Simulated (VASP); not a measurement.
# Si3C (P4/mmm) in VASP: a series of runs, part 2 of 2

VASP 6.6.1. Earlier steps stand in the parts before.

**3. Relaxation of cell and atoms, PBE**

This run uses another cell than the first one, of 12.45 Å³/atom.

Contents of INCAR:

```
  PREC = Accurate
  ENCUT = 600
  EDIFF = 1E-7
  ISMEAR = 0
  SIGMA = 0.1
  LREAL = False
  LASPH = True
  NELM = 100
  ALGO = Normal
  ISIF = 3
  LWAVE = False
  LCHARG = False
  GGA = PE
  IBRION = 2
  NSW = 90
  EDIFFG = -0.04
```

Contents of KPOINTS:

```
regular mesh
0
Gamma
  6 6 4
```

Contents of POSCAR:

```
Si3C
1.0
    2.6517100680      0.0000000000      0.0000000000
    0.0000000000      2.6517100680      0.0000000000
    0.0000000000      0.0000000000      7.0824827414
Si C
3 1
Direct
    0.0000000000      0.0000000000      0.0000000000
    0.5000000000      0.5000000000      0.3312955639
    0.5000000000      0.5000000000      0.6687044361
    0.0000000000      0.0000000000      0.5000000000
```

Potentials or basis: VASP PAW PBE potentials, release 64 (Si, C).

Launch:

```sh
$ cat potpaw_PBE.64/Si/POTCAR potpaw_PBE.64/C/POTCAR > POTCAR
$ mpirun -np 1 vasp_std > vasp.out
```

OUTCAR:

```text
PREC = Accurate
   ENCUT = 600
   EDIFF = 1E-7
   ISMEAR = 0
   LREAL = False
   LASPH = True
   NELM = 100
   ISIF = 3
   GGA = PE
   IBRION = 2
   NSW = 90
   EDIFFG = -0.04

 ion  position               nearest neighbor table
   1  0.000  0.000  0.000-   2 3.00   3 3.00   2 3.00   3 3.00   2 3.00   3 3.00   2 3.00   3 3.00

   2  0.500  0.500  0.331-   4 2.22   4 2.22   4 2.22   4 2.22   3 2.39   1 3.00   1 3.00   1 3.00
                             1 3.00
   3  0.500  0.500  0.669-   4 2.22   4 2.22   4 2.22   4 2.22   2 2.39   1 3.00   1 3.00   1 3.00
                             1 3.00
   4  0.000  0.000  0.500-   2 2.22   3 2.22   2 2.22   3 2.22   2 2.22   3 2.22   2 2.22   3 2.22

  LATTYP: Found a simple tetragonal cell.
 ALAT       =     2.6517100680
 C/A-ratio  =     2.6709114344

  Lattice vectors:

 A1 = (   2.6517100680,   0.0000000000,   0.0000000000)
 A2 = (   0.0000000000,   2.6517100680,   0.0000000000)
 A3 = (   0.0000000000,   0.0000000000,   7.0824827414)

Analysis of symmetry for initial positions (statically):
=====================================================================
 Subroutine PRICEL returns:
 Original cell was already a primitive cell.

 Routine SETGRP: Setting up the symmetry group for a
 simple tetragonal supercell.

 Subroutine GETGRP returns: Found 16 space group operations
 (whereof 16 operations were pure point group operations)
 out of a pool of 16 trial point group operations.
[... 284 lines left out ...]

 Free energy of the ion-electron system (eV)
  ---------------------------------------------------
  ext. energy  EPLUGINS =         0.00000000
  ---------------------------------------------------
  free energy    TOTEN  =       -21.07169994 eV

  energy without entropy =      -21.06484749  energy(sigma->0) =      -21.06827371

 E-fermi :   9.8321     XC(G=0): -11.3759

 val. band max:        9.8275462707   @ k =   0.5000   0.3333   0.2500
 cond. band min:       9.9138807591   @ k =   0.5000   0.1667   0.0000
 fundamental gap:      0.0863344884
 Fermi energy:         9.8320689996

 k-point     1 :       0.0000    0.0000    0.0000
  band No.  band energies     occupation
      1      -7.0823      2.00000
      2      -1.9861      2.00000
      3      -1.8569      2.00000
      4       5.6866      2.00000
      5       5.9259      2.00000
      6       8.7676      2.00000
      7       8.7676      2.00000
      8      12.6659      0.00000
      9      14.9170      0.00000
     10      15.0123      0.00000
     11      16.4363      0.00000
     12      16.4363      0.00000
[... 331 lines left out ...]
 k-point    24 :       0.5000    0.0000    0.5000
  band No.  band energies     occupation
      1      -2.9113      2.00000
      2      -1.7270      2.00000
      3       1.6077      2.00000
      4       2.3118      2.00000
      5       4.5679      2.00000
      6       6.5625      2.00000
      7       6.6520      2.00000
      8       6.9314      2.00000
      9      10.7671      0.00000
     10      14.4872      0.00000
     11      15.1890      0.00000
     12      16.2938      0.00000

 [... further k-points ...]

------------------------ aborting loop because EDIFF is reached ----------------------------------------

  FORCE on cell =-STRESS in cart. coord.  units (eV):
  Direction    XX          YY          ZZ          XY          YZ          ZX
  --------------------------------------------------------------------------------------
  -------------------------------------------------------------------------------------
  Total        0.0242719      0.0242719      0.0016686      0.0000000     -0.0000000     -0.0000000
  in kB        0.7790530      0.7790530      0.0535586      0.0000000     -0.0000000     -0.0000000
  external PRESSURE =       0.5372215 kB  Pullay stress =       0.0000000 kB
[... 19 lines left out ...]
  FREE ENERGIE OF THE ION-ELECTRON SYSTEM (eV)
  ---------------------------------------------------
  free  energy   TOTEN  =       -21.0716999420 eV

  energy  without entropy=      -21.0648474868  energy(sigma->0) =      -21.06827371

 reached required accuracy - stopping structural energy minimisation
```

Wall time 23 s (1 thread of Intel Xeon 6975P-C (Granite Rapids), shared host); peak memory 0.18 GiB.

What came out:

```yaml
Free_energy: -21.0717 eV
Relaxed_volume: 12.48 Å³/atom
Relaxed_cell: a = 2.651 Å, b = 2.651 Å, c = 7.103 Å, α = 90.00°, β = 90.00°, γ = 90.00°
Space_group_after_relaxing_to_0.1_Å: P4/mmm (No. 123)
Energy_gained_by_relaxing: 0.1 meV/atom
Ionic_steps: 4
Pressure_after_relaxing: 0.1 GPa
Largest_force_after_relaxing: 0.018 eV/Å
```

Forces in eV/Å, atoms in the order of the input:
```
Si   0.000  0.000  0.000
Si   0.000  0.000  0.018
Si   0.000  0.000 -0.018
C    0.000  0.000  0.000
```

Step by step:
| step | energy change (eV) | largest force (eV/Å) | pressure (GPa) | volume (Å³) |
| --- | --- | --- | --- | --- |
| 1 | 0.0000 | 0.0123 | 0.13 | 49.80 |
| 2 | -0.0002 | 0.0524 | 0.03 | 49.87 |
| 3 | -0.0002 | 0.0463 | 0.04 | 49.86 |
| 4 | -0.0004 | 0.0179 | 0.05 | 49.92 |

Final structure:
```
Si C
1.0
     2.65103    0.00000    0.00000
     0.00000    2.65103    0.00000
     0.00000    0.00000    7.10262
Si C
3 1
Direct
  0.00000 0.00000 0.00000
  0.50000 0.50000 0.33171
  0.50000 0.50000 0.66829
  0.00000 0.00000 0.50000
```

Caveat: the k points lie up to 0.40 Å⁻¹ apart in the final cell; the highest band is partly filled, so the run has too few bands.

**4. Single point, PBE**

This run uses another cell than the first one, of 11.62 Å³/atom.

Contents of INCAR:

```
SYSTEM = Si3C
PREC     = Accurate       ! precision mode
ENCUT    = 520            ! plane-wave cutoff, eV
EDIFF    = 1E-6           ! SCF threshold, eV
ISMEAR   = 0              ! smearing method
SIGMA    = 0.1            ! smearing width, eV
LREAL    = .False.        ! projectors in reciprocal space
LASPH    = .True.         ! aspherical terms in the spheres
NELM     = 60             ! most SCF steps
ALGO     = Normal         ! electronic algorithm
ISIF     = 2              ! what is computed and relaxed
LWAVE    = .False.        ! write WAVECAR
LCHARG   = .False.        ! write CHGCAR
GGA      = PE             ! functional
NBANDS   = 16             ! bands
```

Contents of KPOINTS:

```
regular mesh
0
Gamma
  16 16 8
  0 0 0
```

Contents of POSCAR:

```
Si3C
1.0
    2.7456503892      0.0000000000      0.0000000000
    0.0000000000      2.7456503892      0.0000000000
    0.0000000000      0.0000000000      6.1658944813
Si C
3 1
Direct
    0.0000000000      0.0000000000      0.0000000000
    0.5000000000      0.5000000000      0.3079756467
    0.5000000000      0.5000000000      0.6920243533
    0.0000000000      0.0000000000      0.5000000000
```

Launch:

```sh
$ cat potpaw_PBE.64/Si/POTCAR potpaw_PBE.64/C/POTCAR > POTCAR
$ mpirun -np 1 vasp_std > vasp.out
```

Wall time 42 s (1 thread of Intel Xeon 6975P-C (Granite Rapids), shared host); peak memory 0.25 GiB.

Results (log left out):

```
Free energy            : -21.0452 eV
Pressure               : 0.0 GPa
Band gap on the k mesh : zero (bands 8 and 9 overlap by 6.02 eV)
```

Stress tensor (GPa, compression positive):
```
 0.04  0.00  0.00
 0.00  0.04  0.00
 0.00  0.00 -0.04
```

Levels at points of the mesh, in eV from the Fermi level:
```tsv
k point	band 6	band 7	band 8	band 9	band 10	band 11
(0.00, 0.00, 0.00)	-1.36	-0.72	1.67	4.05	4.38	4.38
(0.50, 0.00, 0.00)	-6.63	0.63	0.65	3.32	3.50	3.81
(0.50, 0.50, 0.00)	-3.40	-3.36	-3.33	-2.35	-2.35	-2.02
(0.00, 0.00, 0.50)	-1.33	1.42	3.43	3.60	3.60	4.98
(0.50, 0.00, 0.50)	-3.29	-3.26	-1.63	0.64	5.86	6.34
(0.50, 0.50, 0.50)	-4.78	-4.78	-3.72	-0.59	1.11	1.19
```

**5. The runs side by side**

```tsv
task	cell	k mesh	cutoff (eV)	pressure (GPa)	relaxed volume (Å³/atom)	largest force (eV/Å)
relaxation of cell and atoms	relaxed from a = 2.743, b = 2.743, c = 7.760 Å, 4 atoms, atomic positions A	6 × 6 × 2	600	-0.2	11.69	0.02
relaxation of cell and atoms	relaxed from a = 2.652, b = 2.652, c = 7.082 Å, 4 atoms, atomic positions B	6 × 6 × 4	600	0.1	12.48	0.02
single point	a = 2.746, b = 2.746, c = 6.166 Å, 4 atoms, atomic positions C	16 × 16 × 8	520	0.0	-	-
```

Alike in all rows: level PBE; potentials or basis VASP PAW PBE potentials, release 64 (Si, C); no spin polarisation; smearing gaussian 0.1 eV.

Caveats: some runs use coarse meshes; the highest band is partly filled, so the run has too few bands (at least some runs); the volume moved by over 15 % at a fixed basis, so the end points are rough (at least some runs).

Absolute energies hang on the potentials; compare differences alone.
